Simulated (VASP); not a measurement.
# Sc2SnSe5 (Cmmm) in VASP: single point with PBE

Aim: the single point of Sc2SnSe5 with PBE.

Program: VASP 6.6.1. These are calculated values, not measurements. Logs are shortened: lines on timing, memory, paths and dates and some standing lists are left out, and cuts for length are marked.

## 1. The cell of the first run

It takes space group Cmmm (No. 65, orthorhombic). The conventional cell has a = 5.039 Å, b = 9.839 Å, c = 9.546 Å, α = 90.00°, β = 90.00°, γ = 90.00°. Within 3.4 Å of Sc (site symmetry m2m) lie 2 Sc at 2.57 Å and 3 Se at 2.72 to 3.35 Å. Sn (site symmetry mmm) has 10 Se at 2.71 to 3.35 Å within 3.6 Å. Se (site symmetry mm2) has 3 Se at 2.63 to 3.08 Å and 2 Sn at 3.31 Å within 3.5 Å. Within 3.5 Å of Se (site symmetry mmm) lie 2 Se at 2.63 Å and 6 Sc at 2.72 to 3.35 Å. Within 3.4 Å of Se (site symmetry m2m) lie 4 Se at 2.57 to 3.08 Å and 3 Sn at 2.71 to 3.35 Å.

The cell was generated, and may not be a known phase.

## 2. Single point, PBE

Contents of INCAR:

```
PREC = Accurate
ENCUT = 520
EDIFF = 1E-7
ISMEAR = 0
SIGMA = 0.15
LREAL = False
LASPH = True
NELM = 80
ALGO = Normal
ISIF = 2
LWAVE = False
LCHARG = False
GGA = PE
NBANDS = 43
```

Contents of KPOINTS:

```
regular mesh
0
Gamma
  3 3 2
```

Contents of POSCAR:

```
Sc2SnSe5
1.0
    2.5195868692     -4.9195770373      0.0000000000
    2.5195868692      4.9195770373      0.0000000000
    0.0000000000      0.0000000000      9.5459210303
Sc Sn Se
2 1 5
Direct
    0.7238016157      0.2761983843      0.5000000000
    0.2761983843      0.7238016157      0.5000000000
    0.5000000000      0.5000000000      0.0000000000
    0.0000000000      0.0000000000      0.2244731496
    0.0000000000      0.0000000000      0.7755268504
    0.0000000000      0.0000000000      0.5000000000
    0.7755188866      0.2244811134      0.0000000000
    0.2244811134      0.7755188866      0.0000000000
```

Potentials or basis: VASP PAW PBE potentials, release 64 (Sc_sv, Sn_d, Se).

Run with:

```console
$ cat potpaw_PBE.64/Sc_sv/POTCAR potpaw_PBE.64/Sn_d/POTCAR potpaw_PBE.64/Se/POTCAR > POTCAR
$ mpirun -np 1 vasp_std > vasp.out
```

OUTCAR:

```text
PREC = Accurate
   ENCUT = 520
   EDIFF = 1E-7
   ISMEAR = 0
   LREAL = False
   LASPH = True
   NELM = 80
   ISIF = 2
   GGA = PE

 ion  position               nearest neighbor table
   1  0.724  0.276  0.500-   2 2.57   2 2.57   6 2.72
   2  0.276  0.724  0.500-   1 2.57   1 2.57   6 2.72
   3  0.500  0.500  0.000-   7 2.71   8 2.71
   4  0.000  0.000  0.224-   6 2.63
   5  0.000  0.000  0.776-   6 2.63
   6  0.000  0.000  0.500-   4 2.63   5 2.63   1 2.72   2 2.72
   7  0.776  0.224  0.000-   8 2.57   8 2.57   3 2.71
   8  0.224  0.776  0.000-   7 2.57   7 2.57   3 2.71

  LATTYP: Found a base centered orthorhombic cell.
 ALAT       =     5.0391737384
 B/A-ratio  =     1.9525332099
 C/A-ratio  =     1.8943425105

  Lattice vectors:

 A1 = (   2.5195868692,  -4.9195770373,   0.0000000000)
 A2 = (   2.5195868692,   4.9195770373,   0.0000000000)
 A3 = (   0.0000000000,   0.0000000000,   9.5459210303)

Analysis of symmetry for initial positions (statically):
=====================================================================
 Subroutine PRICEL returns:
 Original cell was already a primitive cell.

 Routine SETGRP: Setting up the symmetry group for a
 base centered orthorhombic supercell.

 Subroutine GETGRP returns: Found  8 space group operations
 (whereof  8 operations were pure point group operations)
 out of a pool of  8 trial point group operations.

The static configuration has the point symmetry D_2h.

Analysis of symmetry for dynamics (positions and initial velocities):
=====================================================================
 Subroutine PRICEL returns:
 Original cell was already a primitive cell.

 Routine SETGRP: Setting up the symmetry group for a
 base centered orthorhombic supercell.

 Subroutine GETGRP returns: Found  8 space group operations
 (whereof  8 operations were pure point group operations)
 out of a pool of  8 trial point group operations.

The dynamic configuration has the point symmetry D_2h.

 Subroutine INISYM returns: Found  8 space group operations
 (whereof  8 operations are pure point group operations),
 and found     1 'primitive' translations

[... 88 lines left out ...]
   NELM   =     80;   NELMIN=  2; NELMDL= -5     # of ELM steps
   EDIFF  = 0.1E-06   stopping-criterion for ELM
   LREAL  =      F    real-space projection
   EDIFFG = 0.1E-05   stopping-criterion for IOM
   NSW    =      0    number of steps for IOM
   IBRION =     -1    ionic relax: 0-MD 1-quasi-New 2-CG
   NFREE  =      0    steps in history (QN), initial steepest desc. (CG)
   ISIF   =      2    stress and relaxation
   ISYM   =      2    0-nonsym 1-usesym 2-fastsym
   POTIM  = 0.5000    time-step for ionic-motion
   TEBEG  =    0.0;   TEEND  =   0.0 temperature during run
   PSTRESS=    0.0 pullay stress
   NELECT =      66.0000    total number of electrons
   NUPDOWN=      -1.0000    fix difference up-down
   EMIN   =  10.00;   EMAX   =-10.00  energy-range for DOS
   EFERMI =   0.00;   METHOD = LEGACY
   ISMEAR =     0;   SIGMA  =   0.15  broadening in eV -4-tet -1-fermi 0-gaus
   EFERMI_NEDOS =   21; number of points for ismear=-14 and -15
   IALGO  =     38    algorithm
   IMIX   =      4    mixing-type and parameters
     AMIX     =   0.40;   BMIX     =  1.00
     AMIX_MAG =   1.60;   BMIX_MAG =  1.00
  volume/ion in A,a.u.               =      29.58       199.62
  Fermi-wavevector in a.u.,A,eV,Ry     =   1.069599  2.021250 15.565649  1.144043
  Thomas-Fermi vector in A             =   2.205284
   LORBIT       =      0    0 simple, 1 ext, 2 COOP (PROOUT), +10 PAW based schemes
   GGA     = PE    functional components
   LHFCALC =     F    Hartree Fock is set to
   AEXX    =    0.0000 exact exchange contribution
   IVDW    =     0    specifies the selected vdW correction
   LEPSILON=     F    determine dielectric tensor
   LRPA    =     F    only Hartree local field effects (RPA)
 non-spin polarized calculation
 Gauss-broadening in eV      SIGMA  =   0.15
  energy-cutoff  :      520.00
  volume of cell :      236.65
 maximum number of plane-waves:      6400
 NGX is ok and might be reduce to    42

 number of electron      66.0000004 magnetization

 Free energy of the ion-electron system (eV)
  ---------------------------------------------------
  ext. energy  EPLUGINS =         0.00000000
  ---------------------------------------------------
  free energy    TOTEN  =       -31.90266782 eV

  energy without entropy =      -31.82752156  energy(sigma->0) =      -31.86509469

 E-fermi :   3.3651     XC(G=0):  -8.6652

 val. band max:        3.3443098536   @ k =  -0.3333   0.3333   0.5000
 cond. band min:       3.3797227023   @ k =   0.3333   0.3333   0.0000
 fundamental gap:      0.0354128486
 Fermi energy:         3.3651308379

 k-point     1 :       0.0000    0.0000    0.0000
  band No.  band energies     occupation
      1     -46.6573      2.00000
      2     -46.3892      2.00000
      3     -25.8095      2.00000
      4     -25.4476      2.00000
      5     -25.3388      2.00000
      6     -25.2424      2.00000
[... 357 lines left out ...]
     42       5.3630      0.00000
     43       5.6466      0.00000

------------------------ aborting loop because EDIFF is reached ----------------------------------------

  FORCE on cell =-STRESS in cart. coord.  units (eV):
  Direction    XX          YY          ZZ          XY          YZ          ZX
  --------------------------------------------------------------------------------------
  -------------------------------------------------------------------------------------
  Total        0.1000683     -0.5440813      0.3255537      0.0000000      0.0000000      0.0000000
  in kB        0.6774889     -3.6835741      2.2040850      0.0000000      0.0000000      0.0000000
  external PRESSURE =      -0.2673334 kB  Pullay stress =       0.0000000 kB

 VOLUME and BASIS-vectors are now :
 -----------------------------------------------------------------------------
  energy-cutoff  :      520.00
  volume of cell :      236.65
      direct lattice vectors                 reciprocal lattice vectors
     2.519586869 -4.919577037  0.000000000     0.198445232 -0.101634754  0.000000000
     2.519586869  4.919577037  0.000000000     0.198445232  0.101634754  0.000000000
     0.000000000  0.000000000  9.545921030     0.000000000  0.000000000  0.104756785

 POSITION                                       TOTAL-FORCE (eV/Angst)
 -----------------------------------------------------------------------------------
      2.51959     -2.20202      4.77296         0.000000     -0.002199      0.000000
      2.51959      2.20202      4.77296         0.000000      0.002199      0.000000
      2.51959      0.00000      0.00000         0.000000     -0.000000      0.000000
      0.00000      0.00000      2.14280        -0.000000     -0.000000     -0.042512
      0.00000      0.00000      7.40312         0.000000     -0.000000      0.042512
      0.00000      0.00000      4.77296         0.000000     -0.000000      0.000000
      2.51959     -2.71087      0.00000         0.000000      0.045117      0.000000
      2.51959      2.71087      0.00000         0.000000     -0.045117      0.000000
 -----------------------------------------------------------------------------------
    total drift:                               -0.000000     -0.000000     -0.000000

  FREE ENERGIE OF THE ION-ELECTRON SYSTEM (eV)
  ---------------------------------------------------
  free  energy   TOTEN  =       -31.9026678167 eV

  energy  without entropy=      -31.8275215614  energy(sigma->0) =      -31.86509469
```

OSZICAR:

```text
N       E                     dE             d eps       ncg     rms          rms(c)
DAV:   1     0.873060243098E+03    0.87306E+03   -0.28246E+04   688   0.152E+03
DAV:   2     0.930660448090E+02   -0.77999E+03   -0.76225E+03   696   0.497E+02
DAV:   3    -0.219712815359E+02   -0.11504E+03   -0.10686E+03  1036   0.184E+02
DAV:   4    -0.334878185242E+02   -0.11517E+02   -0.11028E+02  1080   0.564E+01
DAV:   5    -0.340940923170E+02   -0.60627E+00   -0.58266E+00  1120   0.116E+01    0.113E+01
DAV:   6    -0.341952805196E+02   -0.10119E+00   -0.19799E+01  1072   0.180E+01    0.106E+01
DAV:   7    -0.320817851752E+02    0.21135E+01   -0.13426E+01  1045   0.181E+01    0.500E+00
DAV:   8    -0.318946887042E+02    0.18710E+00   -0.91974E-01  1040   0.574E+00    0.881E-01
DAV:   9    -0.318989727257E+02   -0.42840E-02   -0.47865E-02  1040   0.140E+00    0.366E-01
DAV:  10    -0.319014266950E+02   -0.24540E-02   -0.65769E-03  1048   0.547E-01    0.148E-01
DAV:  11    -0.319023859349E+02   -0.95924E-03   -0.10667E-03   976   0.167E-01    0.664E-02
DAV:  12    -0.319026238157E+02   -0.23788E-03   -0.36868E-04   904   0.104E-01    0.282E-02
DAV:  13    -0.319026536653E+02   -0.29850E-04   -0.77566E-05  1008   0.559E-02    0.102E-02
DAV:  14    -0.319026652022E+02   -0.11537E-04   -0.17764E-05   928   0.188E-02    0.417E-03
DAV:  15    -0.319026672569E+02   -0.20547E-05   -0.40623E-06   960   0.108E-02    0.216E-03
DAV:  16    -0.319026677381E+02   -0.48125E-06   -0.65658E-07   824   0.382E-03    0.111E-03
DAV:  17    -0.319026678167E+02   -0.78529E-07   -0.15698E-07   688   0.219E-03
   1 F= -.31902668E+02 E0= -.31865095E+02  d E =-.751463E-01
```

Wall time 2.2 min (1 thread of Intel Xeon Platinum 8375C at 2.90GHz (Ice Lake), shared host); peak memory 0.38 GiB.

Results:

* Free energy: -31.9027 eV
* Pressure: 0.0 GPa
* Largest force: 0.045 eV/Å
* Band gap on the k mesh: zero (bands 33 and 34 overlap by 0.56 eV)

Forces on the atoms (eV/Å):
```
Sc   0.000 -0.002  0.000
Sc   0.000  0.002  0.000
Sn   0.000  0.000  0.000
Se   0.000  0.000 -0.043
Se   0.000  0.000  0.043
Se   0.000  0.000  0.000
Se   0.000  0.045  0.000
Se   0.000 -0.045  0.000
```

Levels at points of the mesh, in eV from the Fermi level:
```
           k point  band 31  band 32  band 33  band 34  band 35  band 36
(0.00, 0.00, 0.00)    -0.75    -0.53     0.02     0.06     0.71     1.00
(0.00, 0.00, 0.50)    -1.33    -1.15    -0.52     0.22     0.60     0.92
```

Caveat: the k points lie up to 0.47 Å⁻¹ apart, too coarse for converged energies and pressures of a metal; spin-orbit coupling is left out, which moves the levels of the heavy elements.

The gap in the log of VASP goes by the Fermi energy; the results here count the filled bands.